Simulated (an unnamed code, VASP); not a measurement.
One calculation of Ta, two programs

```
Ta
1.0
    -1.61000    1.61000    1.61000
     1.61000   -1.61000    1.61000
     1.61000    1.61000   -1.61000
Ta
1
Cartesian
  0.0000 0.0000 0.0000
```

Change from the starting cell: strain -0.025 along x and y, -0.025 along z, atoms carried along.

Alike in both runs: task single point; functional r2SCAN; k mesh 20 × 20 × 20; occupations gaussian, width 0.15 eV; no spin polarisation.

|  | VASP | unnamed code |
| --- | --- | --- |
| version | VASP 6.6.1 | unnamed code |
| potentials or method | VASP PAW PBE potentials, release 64 (Ta_pv) | scalar-relativistic, plane waves, PAW |
| plane-wave cutoff (eV) | 520 | 500 |
| valence electrons in the cell | 11 | 13 |

The unnamed code gave:

| Item | Value |
| --- | --- |
| gap on the k mesh at the Fermi level (eV) | none |
| pressure (GPa) | 18.5 |

**Question.** Estimate VASP's values.

**Answer.** gap on the k mesh at the Fermi level (eV): none; pressure (GPa): 19.4.

VASP's potentials were made for PBE, not for r2SCAN. A gap of «none» marks a metal or a gap that the smearing closes. The functional is the same, so the differences come from potentials, cutoffs and numerics. VASP's potentials hold 11 valence electrons a cell and the unnamed code's 13, so a difference there can come from the potentials and not from the codes.

Spin-orbit coupling is off throughout.

Run times:

- unnamed code: 6.5 s of wall time on 1 thread of an Arm Neoverse V1, started by `dft run input.yaml --threads 1 --pin off --max-ram 2560MiB --backend cpu --events-out ev --progress --plain --runs-dir out`.

Each run was timed once on a host shared with other jobs, which can slow it. A time includes anything else that the run computed. The unnamed code was a development build.
